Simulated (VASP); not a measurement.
# WS3 in VASP: a series of runs

The runs below take WS3 through single point, with PBE+D3(BJ).

Program: VASP 6.6.1. These are calculated values, not measurements. Logs are shortened: lines on timing, memory, paths and dates and some standing lists are left out, and cuts for length are marked.

## (1) The cell of the first run

The cell holds a slab with vacuum, 4 atoms: a = 3.160 Å, b = 3.160 Å, c = 18.652 Å, α = 90.00°, β = 90.00°, γ = 120.00°.

## (2) Single point, PBE+D3(BJ), collinear spin

Contents of INCAR:

```
SYSTEM = WS3
PREC = Accurate
ENCUT = 520
EDIFF = 1E-6
ISMEAR = 0
SIGMA = 0.05
LREAL = .FALSE.
LASPH = .TRUE.
NELM = 150
ALGO = Normal
ISIF = 2
LWAVE = .FALSE.
LCHARG = .FALSE.
ISPIN = 2
MAGMOM = 0 0 2 0
LORBIT = 11
LMAXMIX = 4
LDIPOL = .TRUE.
IDIPOL = 3
DIPOL = 0.5 0.5 0.362
GGA = PE
IVDW = 12
NBANDS = 28
KPAR = 2
```

Contents of KPOINTS:

```
Automatic mesh
0
G
  9 9 1
  0 0 0
```

Contents of POSCAR:

```
WS3
1.0
    3.1595456682      0.0000000000      0.0000000000
   -1.5797728341      2.7362468131      0.0000000000
    0.0000000000      0.0000000000     18.6521287165
S W
3 1
Direct
    0.3333333333      0.6666666667      0.2144527341
    0.3333333333      0.6666666667      0.3834483895
    0.5000000000      1.3333333333      0.5497729093
    0.6666666667      0.3333333333      0.2989505578
```

Potentials or basis: VASP PAW PBE potentials, release 64 (S, W_sv).

Started as:

```sh
> cat potpaw_PBE.64/S/POTCAR potpaw_PBE.64/W_sv/POTCAR > POTCAR
> mpirun -np 2 vasp_std > vasp.out
```

OUTCAR:

```text
SYSTEM = WS3
   PREC = Accurate
   ENCUT = 520
   EDIFF = 1E-6
   ISMEAR = 0
   LREAL = .FALSE.
   LASPH = .TRUE.
   NELM = 150
   ISIF = 2
   ISPIN = 2
   LORBIT = 11
   GGA = PE
   IVDW = 12
 IVDW          = 12

 ion  position               nearest neighbor table
   1  0.333  0.667  0.214-   4 2.41   4 2.41   4 2.41
   2  0.333  0.667  0.383-   4 2.41   4 2.41   4 2.41
   3  0.500  0.333  0.550-
   4  0.667  0.333  0.299-   1 2.41   1 2.41   1 2.41   2 2.41   2 2.41   2 2.41

  LATTYP: Found a hexagonal cell.
 ALAT       =     3.1595456682
 C/A-ratio  =     5.9034211482

  Lattice vectors:

 A1 = (   3.1595456682,   0.0000000000,   0.0000000000)
 A2 = (  -1.5797728341,   2.7362468131,   0.0000000000)
 A3 = (   0.0000000000,   0.0000000000,  18.6521287165)

Analysis of symmetry for initial positions (statically):
=====================================================================
 Subroutine PRICEL returns:
 Original cell was already a primitive cell.

 Routine SETGRP: Setting up the symmetry group for a
 hexagonal supercell.

 Subroutine GETGRP returns: Found  1 space group operations
 (whereof  1 operations were pure point group operations)
 out of a pool of 24 trial point group operations.

The static configuration has the point symmetry C_1 .

Analysis of symmetry for dynamics (positions and initial velocities):
=====================================================================
 Subroutine PRICEL returns:
 Original cell was already a primitive cell.

 Routine SETGRP: Setting up the symmetry group for a
 hexagonal supercell.

 Subroutine GETGRP returns: Found  1 space group operations
 (whereof  1 operations were pure point group operations)
 out of a pool of 24 trial point group operations.

The dynamic configuration has the point symmetry C_1 .

Analysis of structural, dynamic, and magnetic symmetry:
=====================================================================
 Subroutine PRICEL returns:
 Original cell was already a primitive cell.

 Routine SETGRP: Setting up the symmetry group for a
 hexagonal supercell.

 Subroutine GETGRP returns: Found  1 space group operations
 (whereof  1 operations were pure point group operations)
 out of a pool of 24 trial point group operations.

The overall configuration has the point symmetry C_1 .

 Subroutine INISYM returns: Found  1 space group operations
 (whereof  1 operations are pure point group operations),
 and found     1 'primitive' translations

----------------------------------------------------------------------------------------

                                     Primitive cell

  volume of cell :     161.2532

  direct lattice vectors                    reciprocal lattice vectors
     3.159545668  0.000000000  0.000000000     0.316501201  0.182732054  0.000000000
    -1.579772834  2.736246813  0.000000000     0.000000000  0.365464108  0.000000000
     0.000000000  0.000000000 18.652128716     0.000000000  0.000000000  0.053613184

  length of vectors
     3.159545668  3.159545668 18.652128716     0.365464108  0.365464108  0.053613184

  position of ions in fractional coordinates (direct lattice)
     0.333333333  0.666666667  0.214452734
     0.333333333  0.666666667  0.383448390
     0.500000000  0.333333333  0.549772909
     0.666666667  0.333333333  0.298950558

  ion indices of the primitive-cell ions
   primitive index   ion index
                 1           1
                 2           2
                 3           3
                 4           4

----------------------------------------------------------------------------------------

 KPOINTS: Automatic mesh

Automatic generation of k-mesh.
 Grid dimensions read from file:
 generate k-points for:    9    9    1

 Generating k-lattice:

  Cartesian coordinates                     Fractional coordinates (reciprocal lattice)
     0.035166800  0.020303562  0.000000000     0.111111111  0.000000000  0.000000000
     0.000000000  0.040607123  0.000000000     0.000000000  0.111111111  0.000000000
     0.000000000  0.000000000  0.053613184     0.000000000  0.000000000  1.000000000

  Length of vectors
     0.040607123  0.040607123  0.053613184

  Shift w.r.t. Gamma in fractional coordinates (k-lattice)
     0.000000000  0.000000000  0.000000000

 Subroutine IBZKPT returns following result:
 ===========================================

 Found     41 irreducible k-points:

 Following reciprocal coordinates:
            Coordinates               Weight
  0.000000  0.000000  0.000000      1.000000
  0.111111  0.000000  0.000000      2.000000
  0.000000  0.111111  0.000000      2.000000
 -0.111111  0.111111  0.000000      2.000000
  0.222222 -0.000000  0.000000      2.000000
  0.000000  0.222222  0.000000      2.000000
[... 16 lines left out ...]
  0.333333  0.111111  0.000000      2.000000
 -0.111111  0.444444  0.000000      2.000000
 [... further k-points ...]
   k-points           NKPTS =     41   k-points in BZ     NKDIM =     41   number of bands    NBANDS=     28
   number of dos      NEDOS =    301   number of ions     NIONS =      4
   total plane-waves  NPLWV =  80640
   dimension x,y,z NGX =    24 NGY =   24 NGZ =  140
   dimension x,y,z NGXF=    48 NGYF=   48 NGZF=  280
   ions per type =               3   1
   NGX,Y,Z   is equivalent  to a cutoff of  12.63, 12.63, 12.48 a.u.
   NGXF,Y,Z  is equivalent  to a cutoff of  25.26, 25.26, 24.96 a.u.
 SYSTEM =  WS3
   PREC   = accura    normal or accurate (medium, high low for compatibility)
   ISTART =      0    job   : 0-new  1-cont  2-samecut
   ICHARG =      2    charge: 1-file 2-atom 10-const
   ISPIN  =      2    spin polarized calculation?
   LNONCOLLINEAR =      F non collinear calculations
   LSORBIT =      F    spin-orbit coupling
   LASPH  =      T    aspherical Exc in radial PAW
   ENCUT  =  520.0 eV  38.22 Ry    6.18 a.u.   5.87  5.87 34.68*2*pi/ulx,y,z
   NELM   =    150;   NELMIN=  2; NELMDL= -5     # of ELM steps
   EDIFF  = 0.1E-05   stopping-criterion for ELM
   LREAL  =      F    real-space projection
   EDIFFG = 0.1E-04   stopping-criterion for IOM
   NSW    =      0    number of steps for IOM
   IBRION =     -1    ionic relax: 0-MD 1-quasi-New 2-CG
   NFREE  =      0    steps in history (QN), initial steepest desc. (CG)
   ISIF   =      2    stress and relaxation
   ISYM   =      2    0-nonsym 1-usesym 2-fastsym
   POTIM  = 0.5000    time-step for ionic-motion
   TEBEG  =    0.0;   TEEND  =   0.0 temperature during run
   PSTRESS=    0.0 pullay stress
   NELECT =      32.0000    total number of electrons
   NUPDOWN=      -1.0000    fix difference up-down
   EMIN   =  10.00;   EMAX   =-10.00  energy-range for DOS
   EFERMI =   0.00;   METHOD = LEGACY
   ISMEAR =     0;   SIGMA  =   0.05  broadening in eV -4-tet -1-fermi 0-gaus
   EFERMI_NEDOS =   21; number of points for ismear=-14 and -15
   IALGO  =     38    algorithm
   IMIX   =      4    mixing-type and parameters
     AMIX     =   0.40;   BMIX     =  1.00
     AMIX_MAG =   1.60;   BMIX_MAG =  1.00
  volume/ion in A,a.u.               =      40.31       272.05
  Fermi-wavevector in a.u.,A,eV,Ry     =   0.954894  1.804489 12.406112  0.911823
  Thomas-Fermi vector in A             =   2.083683
   LORBIT       =     11    0 simple, 1 ext, 2 COOP (PROOUT), +10 PAW based schemes
   GGA     = PE    functional components
   LHFCALC =     F    Hartree Fock is set to
   AEXX    =    0.0000 exact exchange contribution
   IVDW    =    12    specifies the selected vdW correction
   LEPSILON=     F    determine dielectric tensor
   LRPA    =     F    only Hartree local field effects (RPA)
 spin polarized calculation
 Gauss-broadening in eV      SIGMA  =   0.05
  energy-cutoff  :      520.00
  volume of cell :      161.25
 maximum number of plane-waves:      4372
   NGX = 11   NGY = 11   NGZ = 69

 dipolmoment           0.000000      0.000000     -0.087495 electrons x Angstroem

 number of electron      31.9999997 magnetization       0.7362015

 dipolmoment           0.000000      0.000000      0.054161 electrons x Angstroem

 Free energy of the ion-electron system (eV)
  ---------------------------------------------------
  ext. energy  EPLUGINS =         0.00000000
  ---------------------------------------------------
  free energy    TOTEN  =       -25.79392254 eV

  energy without entropy =      -25.78994459  energy(sigma->0) =      -25.79193356

 E-fermi :  -0.6028     XC(G=0):  -5.5902

 val. band max:       -0.6102495358   @ k =   0.0000   0.1111   0.0000
 cond. band min:      -0.6008550196   @ k =  -0.4444   0.3333   0.0000
 fundamental gap:      0.0093945161
 Fermi energy:        -0.6028496951

 spin component 1

 k-point     1 :       0.0000    0.0000    0.0000
  band No.  band energies     occupation
      1     -74.6775      1.00000
      2     -38.9449      1.00000
      3     -38.7498      1.00000
      4     -38.7477      1.00000
      5     -15.4774      1.00000
      6     -13.8791      1.00000
[... 733 lines left out ...]
     27       8.9048      0.00000
     28       9.0363      0.00000

 [... further k-points ...]

 spin component 2

 k-point     1 :       0.0000    0.0000    0.0000
  band No.  band energies     occupation
      1     -74.6665      1.00000
      2     -38.9218      1.00000
      3     -38.7383      1.00000
      4     -38.7379      1.00000
      5     -15.4680      1.00000
      6     -13.8549      1.00000
[... 733 lines left out ...]
     27       9.0213      0.00000
     28       9.2775      0.00000

 [... further k-points ...]

------------------------ aborting loop because EDIFF is reached ----------------------------------------

 vacuum level on the upper side and lower side of the slab       (xc-potential included)         0.548        -0.554

 Edisp (eV)   -1.22769

 E8    (eV) :    -0.5275

  FORCE on cell =-STRESS in cart. coord.  units (eV):
  Direction    XX          YY          ZZ          XY          YZ          ZX
  --------------------------------------------------------------------------------------
  -------------------------------------------------------------------------------------
  Total      -2.97834    -2.89082    -0.17542    -0.06438    -0.04419     0.00129
  in kB     -29.59219   -28.72258    -1.74291    -0.63963    -0.43909     0.01284
  external pressure =      -20.02 kB  Pullay stress =        0.00 kB

 VOLUME and BASIS-vectors are now :
 -----------------------------------------------------------------------------
  energy-cutoff  :      520.00
  volume of cell :      161.25
      direct lattice vectors                 reciprocal lattice vectors
     3.159545668  0.000000000  0.000000000     0.316501201  0.182732054  0.000000000
    -1.579772834  2.736246813  0.000000000     0.000000000  0.365464108  0.000000000
     0.000000000  0.000000000 18.652128716     0.000000000  0.000000000  0.053613184

 POSITION                                       TOTAL-FORCE (eV/Angst)
 -----------------------------------------------------------------------------------
     -0.00000      1.82416      4.00000         0.005458     -0.000673      0.006659
     -0.00000      1.82416      7.15213        -0.003808      0.009798     -0.079543
      1.05318      0.91208     10.25444         0.003400     -0.012980      0.003691
      1.57977      0.91208      5.57606        -0.005050      0.003855      0.069193
 -----------------------------------------------------------------------------------
    total drift:                                0.000031     -0.000000     -0.000009

  FREE ENERGIE OF THE ION-ELECTRON SYSTEM (eV)
  ---------------------------------------------------
  free  energy   TOTEN  =       -27.0216079477 eV

  energy  without entropy=      -27.0176299998  energy(sigma->0) =      -27.01961897

 vacuum level on the upper side and lower side of the slab         6.198         4.983

 total charge

# of ion       s       p       d       tot
------------------------------------------
    1        1.358   2.366   0.000   3.724
    2        1.366   2.347   0.000   3.714
    3        1.418   2.017   0.000   3.435
    4        2.321   6.330   3.374  12.025
--------------------------------------------------
tot          6.464  13.061   3.374  22.899

 magnetization (x)

# of ion       s       p       d       tot
------------------------------------------
    1        0.000  -0.000   0.000   0.000
    2        0.002   0.010   0.000   0.012
    3        0.013   0.415   0.000   0.428
    4        0.001   0.001   0.023   0.025
--------------------------------------------------
tot          0.016   0.427   0.023   0.466
```

Run time: 2.5 min. Hardware: 2 MPI ranks of Intel Xeon 6975P-C (Granite Rapids), shared host; peak memory 0.49 GiB.

What came out:

| Property | Result |
| --- | --- |
| Free energy | -27.0216 eV |
| Largest force | 0.080 eV/Å |
| Net moment | 0.74 μB per cell |
| Site moments | S +0.00, +0.01, +0.43; W +0.03 μB |
| Valence electrons inside the program's atomic spheres | S 3.72, 3.71, 3.44; W 12.03 |
| Dispersion energy per atom | -0.307 eV |

Forces on the atoms (eV/Å):
```
S    0.005 -0.001  0.007
S   -0.004  0.010 -0.080
S    0.003 -0.013  0.004
W   -0.005  0.004  0.069
```

Caveat: a moment this small can come from the mesh or the smearing; spin-orbit coupling is left out, which moves the levels of the heavy elements.

(Part 1 of 2 ends here.)
